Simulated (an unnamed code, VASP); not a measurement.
# Two plane-wave programs on Ta

```
Ta
1.0
    -1.62767    1.62767    1.62767
     1.62767   -1.62767    1.62767
     1.62767    1.62767   -1.62767
Ta
1
Direct
  0.00000 0.00000 0.00000
```

Alike in both runs: task single point; functional LDA; k mesh 14 × 14 × 14; no spin polarisation.

|  | VASP | unnamed code |
| --- | --- | --- |
| version | VASP 6.6.1 | unnamed code |
| potentials or method | VASP PAW LDA potentials, release 64 (Ta_pv), cutoff 520 eV | plane waves (420 eV) with PAW, scalar-relativistic |
| occupations | methfessel-paxton of order 1, width 0.01 eV | cold, width 0.01 eV |
| valence electrons in the cell | 11 | 13 |

|  | VASP | unnamed code | unnamed code less VASP |
| --- | --- | --- | --- |
| pressure (GPa) | 0.9 | -0.2 | -1.01 |

LDA's correlation is that of Perdew and Zunger in VASP and of Perdew and Wang (1992) in the unnamed code. VASP's potentials hold 11 valence electrons a cell and the unnamed code's 13, so a difference there can come from the potentials and not from the codes.

Neither program's run includes spin-orbit coupling.

How long it took:

- unnamed code: 1.1 s of wall time on 2 threads of an Arm Neoverse V1, started by `dft run input.yaml --threads 2 --pin off --max-ram 5120MiB --backend cpu --events-out ev --progress --plain --runs-dir out`.

Each run was timed once on a host shared with other jobs, which can slow it. A run may also have computed things that aren't shown. The unnamed code was a development build. These times show the scale of the cost.
